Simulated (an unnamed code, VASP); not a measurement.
## ZrO2: VASP beside the unnamed code

```
CELL_PARAMETERS angstrom
3.60108 0.00000 0.00000
0.00000 3.60108 0.00000
0.00000 0.00000 5.22999
ATOMIC_POSITIONS crystal
Zr 0.00000 0.00000 0.00000
Zr 0.50000 0.50000 0.50000
O 0.00000 0.50000 0.30362
O 0.00000 0.50000 0.80362
O 0.50000 0.00000 0.69638
O 0.50000 0.00000 0.19638
```

Alike in both runs: functional r2SCAN; k mesh 6 × 6 × 6; occupations gaussian, width 0.02 eV; no spin polarisation.

The unnamed code relaxed the structure, and its values are those at the end. VASP's run is a single point on that final structure, the one shown.

|  | VASP | unnamed code |
| --- | --- | --- |
| version | VASP 6.6.1 | unnamed code |
| potentials or method | VASP PAW PBE potentials, release 64 (Zr_sv, O) | scalar-relativistic, plane waves, PAW |
| plane-wave cutoff (eV) | 660 | 500 |
| valence electrons in the cell | 48 | 48 |

|  | VASP | unnamed code | unnamed code less VASP |
| --- | --- | --- | --- |
| gap on the k mesh at the Fermi level (eV) | 4.61 | 4.63 | +0.015 |
| least direct gap on the mesh (eV) | 4.70 | 4.72 | +0.012 |
| pressure (GPa) | 0.2 | 0.0 | -0.17 |
| rms of the force components (eV/Å) | 0.015 | 0.000 | -0.0153 |

VASP's potentials were made for PBE, not for r2SCAN.

Run times:

- unnamed code: 13 s of wall time on 4 threads of an Intel Xeon Platinum 8488C (Sapphire Rapids), started by `dft run input.yaml --threads 4 --pin off --max-ram 12288MiB --backend cpu --events-out ev --progress --plain --runs-dir out`.

Each run was timed once on a host shared with other jobs, which can slow it. The unnamed code's time covers its whole relaxation, of 6 steps. The unnamed code was a development build. These times show the scale of the cost.
